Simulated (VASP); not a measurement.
# InSb in VASP: further runs

The runs below take InSb through single point, with PBE+D3(BJ).

Everything below comes from runs of VASP 6.6.1. Logs are shortened: lines on timing, memory, paths and dates and some standing lists are left out, and cuts for length are marked.

## Step 1: The cell of the first run

The cell holds a slab with vacuum, 2 atoms: a = 4.645 Å, b = 4.645 Å, c = 28.000 Å, α = 90.00°, β = 90.00°, γ = 120.00°.

## Step 2: Single point, PBE+D3(BJ)

Contents of INCAR:

```
ALGO     = Normal         # electronic algorithm
DIPOL    = 0.5 0.5 0.500
EDIFF    = 1E-6           # SCF threshold, eV
ENCUT    = 400            # plane-wave cutoff, eV
GGA      = PE             # functional
GGA_COMPAT= F            
IDIPOL   = 3            
ISIF     = 2              # what is computed and relaxed
ISMEAR   = 0              # smearing method
IVDW     = 12             # dispersion correction
LASPH    = T              # aspherical terms in the spheres
LCHARG   = T              # write CHGCAR
LDIPOL   = T            
LELF     = T              # ELF
LREAL    = F              # projectors in reciprocal space
LVACPOTAV= T            
LVHAR    = T            
LWAVE    = F              # write WAVECAR
NBANDS   = 16             # bands
NELM     = 120            # most SCF steps
NELMDL   = -8           
PREC     = Accurate       # precision mode
SIGMA    = 0.02           # smearing width, eV
```

Contents of KPOINTS:

```
k-points
0
Gamma
  6 6 1
```

Contents of POSCAR:

```
InSb
1.0
    4.6445697821      0.0000000000      0.0000000000
   -2.3222848911      4.0223154210      0.0000000000
    0.0000000000      0.0000000000     28.0000000000
In Sb
1 1
Direct
    0.3333333333      0.6666666667      0.5139346347
    0.6666666667      0.3333333333      0.4860653653
```

Potentials or basis: VASP PAW PBE potentials, release 64 (In_d, Sb).

Started as:

```console
$ cat potpaw_PBE.64/In_d/POTCAR potpaw_PBE.64/Sb/POTCAR > POTCAR
$ mpirun -np 1 vasp_std > vasp.out
```

OUTCAR:

```text
EDIFF = 1E-6
   ENCUT = 400
   GGA = PE
   ISIF = 2
   ISMEAR = 0
   IVDW = 12
   LASPH = T
   LREAL = F
   NELM = 120
   NELMDL = -8
   PREC = Accurate
 IVDW          = 12

 ion  position               nearest neighbor table
   1  0.333  0.667  0.514-   2 2.79   2 2.79   2 2.79
   2  0.667  0.333  0.486-   1 2.79   1 2.79   1 2.79

  LATTYP: Found a hexagonal cell.
 ALAT       =     4.6445697821
 C/A-ratio  =     6.0285454442

  Lattice vectors:

 A1 = (   4.6445697821,   0.0000000000,   0.0000000000)
 A2 = (  -2.3222848911,   4.0223154210,   0.0000000000)
 A3 = (   0.0000000000,   0.0000000000,  28.0000000000)

Analysis of symmetry for initial positions (statically):
=====================================================================
 Subroutine PRICEL returns:
 Original cell was already a primitive cell.

 Routine SETGRP: Setting up the symmetry group for a
 hexagonal supercell.

 Subroutine GETGRP returns: Found  6 space group operations
 (whereof  6 operations were pure point group operations)
 out of a pool of 24 trial point group operations.

The static configuration has the point symmetry C_3v.

Analysis of symmetry for dynamics (positions and initial velocities):
=====================================================================
 Subroutine PRICEL returns:
 Original cell was already a primitive cell.

 Routine SETGRP: Setting up the symmetry group for a
 hexagonal supercell.

 Subroutine GETGRP returns: Found  6 space group operations
 (whereof  6 operations were pure point group operations)
 out of a pool of 24 trial point group operations.

The dynamic configuration has the point symmetry C_3v.

 Subroutine INISYM returns: Found  6 space group operations
 (whereof  6 operations are pure point group operations),
 and found     1 'primitive' translations

----------------------------------------------------------------------------------------

                                     Primitive cell

  volume of cell :     523.0939

  direct lattice vectors                    reciprocal lattice vectors
     4.644569782  0.000000000  0.000000000     0.215305194  0.124306512  0.000000000
    -2.322284891  4.022315421  0.000000000     0.000000000  0.248613024  0.000000000
     0.000000000  0.000000000 28.000000000     0.000000000  0.000000000  0.035714286

  length of vectors
     4.644569782  4.644569782 28.000000000     0.248613024  0.248613024  0.035714286

  position of ions in fractional coordinates (direct lattice)
     0.333333333  0.666666667  0.513934635
     0.666666667  0.333333333  0.486065365

  ion indices of the primitive-cell ions
   primitive index   ion index
                 1           1
                 2           2

----------------------------------------------------------------------------------------

 KPOINTS: k-points

Automatic generation of k-mesh.
 Grid dimensions read from file:
 generate k-points for:    6    6    1

 Generating k-lattice:

  Cartesian coordinates                     Fractional coordinates (reciprocal lattice)
     0.035884199  0.020717752  0.000000000     0.166666667 -0.000000000  0.000000000
     0.000000000  0.041435504  0.000000000     0.000000000  0.166666667  0.000000000
     0.000000000  0.000000000  0.035714286     0.000000000  0.000000000  1.000000000

  Length of vectors
     0.041435504  0.041435504  0.035714286

  Shift w.r.t. Gamma in fractional coordinates (k-lattice)
     0.000000000  0.000000000  0.000000000

 Subroutine IBZKPT returns following result:
 ===========================================

 Found      7 irreducible k-points:

 Following reciprocal coordinates:
            Coordinates               Weight
  0.000000  0.000000  0.000000      1.000000
  0.166667 -0.000000  0.000000      6.000000
  0.333333 -0.000000  0.000000      6.000000
  0.500000  0.000000  0.000000      3.000000
  0.166667  0.166667  0.000000      6.000000
  0.333333  0.166667  0.000000     12.000000
  0.333333  0.333333  0.000000      2.000000
   k-points           NKPTS =      7   k-points in BZ     NKDIM =      7   number of bands    NBANDS=     16
   number of dos      NEDOS =    301   number of ions     NIONS =      2
   total plane-waves  NPLWV = 172800
   dimension x,y,z NGX =    30 NGY =   30 NGZ =  192
   dimension x,y,z NGXF=    60 NGYF=   60 NGZF=  384
   ions per type =               1   1
   NGX,Y,Z   is equivalent  to a cutoff of  10.74, 10.74, 11.40 a.u.
   NGXF,Y,Z  is equivalent  to a cutoff of  21.48, 21.48, 22.80 a.u.
 SYSTEM =  unknown system
   PREC   = accura    normal or accurate (medium, high low for compatibility)
   ISTART =      0    job   : 0-new  1-cont  2-samecut
   ICHARG =      2    charge: 1-file 2-atom 10-const
   ISPIN  =      1    spin polarized calculation?
   LNONCOLLINEAR =      F non collinear calculations
   LSORBIT =      F    spin-orbit coupling
   LASPH  =      T    aspherical Exc in radial PAW
   ENCUT  =  400.0 eV  29.40 Ry    5.42 a.u.   7.57  7.57 45.66*2*pi/ulx,y,z
   NELM   =    120;   NELMIN=  2; NELMDL= -8     # of ELM steps
   EDIFF  = 0.1E-05   stopping-criterion for ELM
   LREAL  =      F    real-space projection
   EDIFFG = 0.1E-04   stopping-criterion for IOM
   NSW    =      0    number of steps for IOM
   IBRION =     -1    ionic relax: 0-MD 1-quasi-New 2-CG
   NFREE  =      0    steps in history (QN), initial steepest desc. (CG)
   ISIF   =      2    stress and relaxation
   ISYM   =      2    0-nonsym 1-usesym 2-fastsym
   POTIM  = 0.5000    time-step for ionic-motion
   TEBEG  =    0.0;   TEEND  =   0.0 temperature during run
   PSTRESS=    0.0 pullay stress
   NELECT =      18.0000    total number of electrons
   NUPDOWN=      -1.0000    fix difference up-down
   EMIN   =  10.00;   EMAX   =-10.00  energy-range for DOS
   EFERMI =   0.00;   METHOD = LEGACY
   ISMEAR =     0;   SIGMA  =   0.02  broadening in eV -4-tet -1-fermi 0-gaus
   EFERMI_NEDOS =   21; number of points for ismear=-14 and -15
   IALGO  =     38    algorithm
   IMIX   =      4    mixing-type and parameters
     AMIX     =   0.40;   BMIX     =  1.00
     AMIX_MAG =   1.60;   BMIX_MAG =  1.00
  volume/ion in A,a.u.               =     261.55      1765.01
  Fermi-wavevector in a.u.,A,eV,Ry     =   0.532483  1.006247  3.857771  0.283538
  Thomas-Fermi vector in A             =   1.555990
   LORBIT       =      0    0 simple, 1 ext, 2 COOP (PROOUT), +10 PAW based schemes
   GGA     = PE    functional components
   LHFCALC =     F    Hartree Fock is set to
   AEXX    =    0.0000 exact exchange contribution
   IVDW    =    12    specifies the selected vdW correction
   LEPSILON=     F    determine dielectric tensor
   LRPA    =     F    only Hartree local field effects (RPA)
 non-spin polarized calculation
 Gauss-broadening in eV      SIGMA  =   0.02
  energy-cutoff  :      400.00
  volume of cell :      523.09
 maximum number of plane-waves:      9567
   NGX = 15   NGY = 15   NGZ = 91

 dipolmoment           0.000000      0.000000      0.000001 electrons x Angstroem

 number of electron      18.0000015 magnetization

 dipolmoment           0.000000      0.000000     -0.072049 electrons x Angstroem

 Free energy of the ion-electron system (eV)
  ---------------------------------------------------
  ext. energy  EPLUGINS =         0.00000000
  ---------------------------------------------------
  free energy    TOTEN  =        -6.18103309 eV

  energy without entropy =       -6.18103309  energy(sigma->0) =       -6.18103309

 E-fermi :  -3.4162     XC(G=0):  -1.6009

 val. band max:       -3.5324484506   @ k =   0.0000   0.0000   0.0000
 cond. band min:      -2.7862689031   @ k =   0.0000   0.0000   0.0000
 fundamental gap:      0.7461795476
 Fermi energy:        -3.4161844036

 k-point     1 :       0.0000    0.0000    0.0000
  band No.  band energies     occupation
      1     -17.7663      2.00000
      2     -17.7017      2.00000
      3     -17.7017      2.00000
      4     -17.6247      2.00000
      5     -17.6247      2.00000
      6     -12.8423      2.00000
[... 8 lines left out ...]
     15       1.1885      0.00000
     16       1.4606      0.00000

 k-point     2 :       0.1667   -0.0000    0.0000
  band No.  band energies     occupation
      1     -17.7615      2.00000
      2     -17.7077      2.00000
      3     -17.7010      2.00000
      4     -17.6275      2.00000
      5     -17.6188      2.00000
      6     -12.6398      2.00000
[... 8 lines left out ...]
     15       1.4352      0.00000
     16       1.5724      0.00000

 k-point     3 :       0.3333   -0.0000    0.0000
  band No.  band energies     occupation
      1     -17.7538      2.00000
      2     -17.7179      2.00000
      3     -17.7001      2.00000
      4     -17.6330      2.00000
      5     -17.6062      2.00000
      6     -12.1177      2.00000
[... 8 lines left out ...]
     15       2.5448      0.00000
     16       2.6241      0.00000

 k-point     4 :       0.5000    0.0000    0.0000
  band No.  band energies     occupation
      1     -17.7519      2.00000
      2     -17.7212      2.00000
      3     -17.6999      2.00000
      4     -17.6356      2.00000
      5     -17.5995      2.00000
      6     -11.7401      2.00000
[... 8 lines left out ...]
     15       3.0456      0.00000
     16       3.2198      0.00000

 k-point     5 :       0.1667    0.1667    0.0000
  band No.  band energies     occupation
      1     -17.7546      2.00000
      2     -17.7157      2.00000
      3     -17.7008      2.00000
      4     -17.6309      2.00000
      5     -17.6103      2.00000
      6     -12.2711      2.00000
[... 8 lines left out ...]
     15       1.9392      0.00000
     16       2.2718      0.00000

 k-point     6 :       0.3333    0.1667    0.0000
  band No.  band energies     occupation
      1     -17.7484      2.00000
      2     -17.7224      2.00000
      3     -17.7015      2.00000
      4     -17.6339      2.00000
      5     -17.6022      2.00000
      6     -11.7571      2.00000
[... 8 lines left out ...]
     15       2.8931      0.00000
     16       3.0040      0.00000

 k-point     7 :       0.3333    0.3333    0.0000
  band No.  band energies     occupation
      1     -17.7427      2.00000
      2     -17.7261      2.00000
      3     -17.7030      2.00000
      4     -17.6334      2.00000
      5     -17.6020      2.00000
      6     -11.5367      2.00000
[... 8 lines left out ...]
     15       3.0268      0.00000
     16       3.0533      0.00000

------------------------ aborting loop because EDIFF is reached ----------------------------------------

 Edisp (eV)   -0.28269

 E8    (eV) :    -0.1448

  FORCE on cell =-STRESS in cart. coord.  units (eV):
  Direction    XX          YY          ZZ          XY          YZ          ZX
  --------------------------------------------------------------------------------------
  -------------------------------------------------------------------------------------
  Total      -0.02188    -0.02188    -0.01745     0.00000     0.00000    -0.00000
  in kB      -0.06702    -0.06702    -0.05345     0.00000     0.00000    -0.00000
  external pressure =       -0.06 kB  Pullay stress =        0.00 kB

 VOLUME and BASIS-vectors are now :
 -----------------------------------------------------------------------------
  energy-cutoff  :      400.00
  volume of cell :      523.09
      direct lattice vectors                 reciprocal lattice vectors
     4.644569782  0.000000000  0.000000000     0.215305194  0.124306512  0.000000000
    -2.322284891  4.022315421  0.000000000     0.000000000  0.248613024  0.000000000
     0.000000000  0.000000000 28.000000000     0.000000000  0.000000000  0.035714286

 POSITION                                       TOTAL-FORCE (eV/Angst)
 -----------------------------------------------------------------------------------
     -0.00000      2.68154     14.39017         0.000000      0.000000      0.002826
      2.32228      1.34077     13.60983        -0.000000     -0.000000     -0.002826
 -----------------------------------------------------------------------------------
    total drift:                                0.000000     -0.000000      0.001567

  FREE ENERGIE OF THE ION-ELECTRON SYSTEM (eV)
  ---------------------------------------------------
  free  energy   TOTEN  =        -6.4637226737 eV

  energy  without entropy=       -6.4637226737  energy(sigma->0) =       -6.46372267

 vacuum level on the upper side and lower side of the slab         0.870         1.569
```

Wall time 3 min (1 thread of Intel Xeon 8259CL, shared host); peak memory 0.4 GiB.

What came out:

| Quantity | Value |
| --- | --- |
| Free energy | -6.4637 eV |
| Band gap on the k mesh | 0.75 eV, direct |
| Dispersion energy per atom | -0.141 eV |

Forces in eV/Å, atoms in the order of the input:
```
In   0.000  0.000  0.003
Sb   0.000  0.000 -0.003
```

Levels at points of the mesh, in eV from the valence-band top:
```tsv
k point	band 5	band 6	band 7	band 8	band 9	band 10	band 11	band 12	band 13	band 14
(0.00, 0.00, 0.00)	-14.09	-9.31	-2.33	0.00	0.00	0.75	2.81	4.11	4.11	4.43
(0.50, 0.00, 0.00)	-14.07	-8.21	-4.99	-1.16	-0.54	1.27	2.33	5.22	6.04	6.40
```

Caveat: spin-orbit coupling is left out, which moves the levels of the heavy elements.

## Step 3: Single point, PBE+D3(BJ)

Contents of INCAR:

```
PREC = Accurate
ENCUT = 400
EDIFF = 1E-6
ISMEAR = 0
SIGMA = 0.02
LREAL = F
LASPH = T
NELM = 120
ALGO = Normal
ISIF = 2
LWAVE = F
LCHARG = F
LDIPOL = T
IDIPOL = 3
DIPOL = 0.5 0.5 0.500
GGA = PE
IVDW = 12
NBANDS = 16
GGA_COMPAT = F
NELMDL = -8
```

Contents of KPOINTS:

```
Automatic mesh
0
Gamma
  6 6 1
```

Contents of POSCAR:

```
InSb
1.0
    4.6449374332      0.0000000000      0.0000000000
   -2.3224687166      4.0226338161      0.0000000000
    0.0000000000      0.0000000000     28.0000000000
In Sb
1 1
Direct
    0.3333333333      0.6666666667      0.5138337350
    0.6666666667      0.3333333333      0.4861662650
```

Potentials or basis: VASP PAW PBE potentials, release 64 (In_d, Sb).

Started as:

```console
$ cat potpaw_PBE.64/In_d/POTCAR potpaw_PBE.64/Sb/POTCAR > POTCAR
$ mpirun -np 1 vasp_std > vasp.out
```

It took 2.8 min on 1 thread of Intel Xeon 8259CL, shared host; peak memory 0.4 GiB.

It converged, with:

| Property | Result |
| --- | --- |
| Free energy | -6.4637 eV |
| Largest force | 0.016 eV/Å |
| Band gap on the k mesh | 0.74 eV, direct |
| Dispersion energy per atom | -0.141 eV |

Forces on the atoms (eV/Å):
```
In   0.000  0.000  0.016
Sb   0.000  0.000 -0.016
```

Levels at points of the mesh, in eV from the valence-band top:
| k point | band 6 | band 7 | band 8 | band 9 | band 10 | band 11 | band 12 | band 13 |
| --- | --- | --- | --- | --- | --- | --- | --- | --- |
| (0.00, 0.00, 0.00) | -9.31 | -2.31 | 0.00 | 0.00 | 0.74 | 2.82 | 4.12 | 4.12 |
| (0.50, 0.00, 0.00) | -8.21 | -4.98 | -1.16 | -0.53 | 1.28 | 2.33 | 5.23 | 6.05 |

Caveat: spin-orbit coupling is left out, which moves the levels of the heavy elements.

## Step 4: Single point, PBE+D3(BJ)

Contents of INCAR:

```
SYSTEM = InSb
ALGO     = Normal         ! electronic algorithm
DIPOL    = 0.5 0.5 0.500
EDIFF    = 1E-6           ! SCF threshold, eV
ENCUT    = 400            ! plane-wave cutoff, eV
GGA      = PE             ! functional
GGA_COMPAT= .False.      
IDIPOL   = 3            
ISIF     = 2              ! what is computed and relaxed
ISMEAR   = 0              ! smearing method
IVDW     = 12             ! dispersion correction
LASPH    = .True.         ! aspherical terms in the spheres
LCHARG   = .False.        ! write CHGCAR
LDIPOL   = .True.       
LREAL    = .False.        ! projectors in reciprocal space
LWAVE    = .False.        ! write WAVECAR
NBANDS   = 16             ! bands
NELM     = 120            ! most SCF steps
NELMDL   = -8           
PREC     = Accurate       ! precision mode
SIGMA    = 0.1            ! smearing width, eV
```

Contents of KPOINTS:

```
k-points
0
Gamma
  12 12 1
  0 0 0
```

POSCAR is that of step 3.

Started as:

```console
$ cat potpaw_PBE.64/In_d/POTCAR potpaw_PBE.64/Sb/POTCAR > POTCAR
$ mpirun -np 1 vasp_std > vasp.out
```

Run time: 6 min. Hardware: 1 thread of Intel Xeon 8259CL, shared host; peak memory 0.46 GiB.

It converged, with:

| Quantity | Value |
| --- | --- |
| Free energy | -6.4769 eV |
| Largest force | 0.005 eV/Å |
| Band gap on the k mesh | 0.75 eV, direct |
| Dispersion energy per atom | -0.141 eV |

Forces on the atoms (eV/Å):
```
In   0.000  0.000  0.005
Sb   0.000  0.000 -0.005
```

Levels at points of the mesh, in eV from the valence-band top:
```tsv
k point	band 6	band 7	band 8	band 9	band 10	band 11	band 12	band 13
(0.00, 0.00, 0.00)	-9.31	-2.31	0.00	0.00	0.75	2.83	4.12	4.12
(0.50, 0.00, 0.00)	-8.21	-4.98	-1.16	-0.53	1.28	2.33	5.24	6.05
```

Caveat: spin-orbit coupling is left out, which moves the levels of the heavy elements.
